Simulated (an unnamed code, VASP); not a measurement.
## InAs in VASP and in the unnamed code

Contents of INCAR:

```
SYSTEM = InAs
ALGO     = Normal         ! electronic algorithm
DIPOL    = 0.5 0.5 0.500
EDIFF    = 1E-6           ! SCF threshold, eV
ENCUT    = 400            ! plane-wave cutoff, eV
GGA      = PE             ! functional
GGA_COMPAT= .False.      
IDIPOL   = 3            
ISIF     = 2              ! what is computed and relaxed
ISMEAR   = 0              ! smearing method
IVDW     = 12             ! dispersion correction
LASPH    = .True.         ! aspherical terms in the spheres
LCHARG   = .False.        ! write CHGCAR
LDIPOL   = .True.       
LREAL    = .False.        ! projectors in reciprocal space
LWAVE    = .False.        ! write WAVECAR
NBANDS   = 16             ! bands
NELM     = 120            ! most SCF steps
NELMDL   = -8           
PREC     = Accurate       ! precision mode
SIGMA    = 0.01           ! smearing width, eV
```

KPOINTS

```
k-points
0
Gamma
  9 9 1
  0 0 0
```

Contents of POSCAR:

```
InAs
1.0
    4.3420000000      0.0000000000      0.0000000000
   -2.1710000000      3.7602823032      0.0000000000
    0.0000000000      0.0000000000     28.0000000000
In As
1 1
Direct
    0.3333333333      0.6666666667      0.5076785714
    0.6666666667      0.3333333333      0.4923214286
```

Input for the unnamed code:

```yaml
crystal:
  lattice:
    - [4.342, 0.0, 0.0]
    - [-2.171, 3.7602823032, 0.0]
    - [0.0, 0.0, 28.0]
  atoms:
    - { symbol: In, position: [0.3333333333, 0.6666666667, 0.5076785714] }
    - { symbol: As, position: [0.6666666667, 0.3333333333, 0.4923214286] }
  periodic: [true, true, false]
basis:
  ecutwfc: 420
kpoints:
  mp_grid: { grid: [9, 9, 1] }
hamiltonian:
  xc: pbe
  pseudopotentials: { kind: paw, paw: { folder: soft_1 } }
  dispersion: d3bj
scf:
  occupations: { method: gaussian, width: 0.01 }
output:
  forces: true
  stress: true
  eigenvalues: true
```

Alike in both runs: task single point; functional PBE; dispersion D3(BJ); k mesh 9 × 9 × 1; occupations gaussian, width 0.01 eV; no spin polarisation.

|  | VASP | unnamed code |
| --- | --- | --- |
| version | VASP 6.6.1 | unnamed code |
| potentials or method | VASP PAW PBE potentials, release 64 (In_d, As), cutoff 400 eV | scalar-relativistic, plane waves, PAW |
| valence electrons in the cell | 18 | 28 |

```csv
,VASP,unnamed code,unnamed code less VASP
gap on the k mesh at the Fermi level (eV),0.29,0.30,+0.008
least direct gap on the mesh (eV),0.63,0.64,+0.006
rms of the force components (eV/Å),0.217,0.217,+0.0008
```

Atom by atom the forces differ by 0.001 eV/Å (rms over components). VASP's potentials hold 18 valence electrons a cell and the unnamed code's 28, so a difference there can come from the potentials and not from the codes.

How long it took:

|  | VASP | unnamed code |
| --- | --- | --- |
| wall time | not given | 11 s |
| run on | 1 core | 1 thread |
| processor | Intel Xeon 6975P-C (Granite Rapids) | Intel Xeon Platinum 8488C (Sapphire Rapids) |
| launch command | `mpirun -np 1 vasp_std > vasp.out` | `dft run input.yaml --threads 1 --pin off --max-ram 3072MiB --backend cpu --events-out ev --progress --plain --runs-dir out` |

Each time is that of a single run on a host shared with other jobs, which can slow it. A time includes anything else that the run computed. The unnamed code was a development build.
